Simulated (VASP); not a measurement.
**MoSeS: single point with r2SCAN**

MoSeS, a slab with vacuum:

```
S Mo Se
1.0
     3.27574    0.00000    0.00000
    -1.63787    2.83687    0.00000
     0.00000    0.00000   26.20000
S Mo Se
1 1 1
Direct
  0.66667 0.33333 0.28998
  0.33333 0.66667 0.34767
  0.66667 0.33333 0.41171
```

```
Program                : VASP 6.6.1
Task                   : single point
Functional             : r2SCAN
Potentials or basis    : VASP PAW PBE potentials, release 64 (S, Mo_sv, Se)
Cutoff                 : 440 eV
k mesh                 : 12 × 12 × 1
Occupations            : gaussian, width 0.04 eV
Spin                   : no spin polarisation
Dipole correction      : yes
Further INCAR settings : ALGO = Normal; EDIFF = 1e-06; NBANDS = 20
```

```
Largest force          : 0.044 eV/Å
Band gap on the k mesh : 1.41 eV (least direct gap 1.57 eV)
```

Forces in eV/Å, atoms in the order of the input:
```
S    0.000  0.000 -0.001
Mo   0.000  0.000 -0.043
Se   0.000  0.000  0.044
```

Levels at points of the mesh, in eV from the valence-band top:
```
           k point  band 10  band 11  band 12  band 13  band 14  band 15  band 16  band 17
(0.00, 0.00, 0.00)    -1.99    -1.53    -1.53     0.00     2.79     2.79     3.12     3.12
(0.50, 0.00, 0.00)    -3.32    -2.03    -1.11    -0.74     1.98     2.44     3.85     4.27
```

It took 8.8 min on 1 thread of Intel(R) Xeon(R) Processor (Emerald Rapids), with other jobs on the host, peak memory 0.4 GiB.

Caveat: the PAW data sets were made with another functional, which shifts forces and pressure a little.
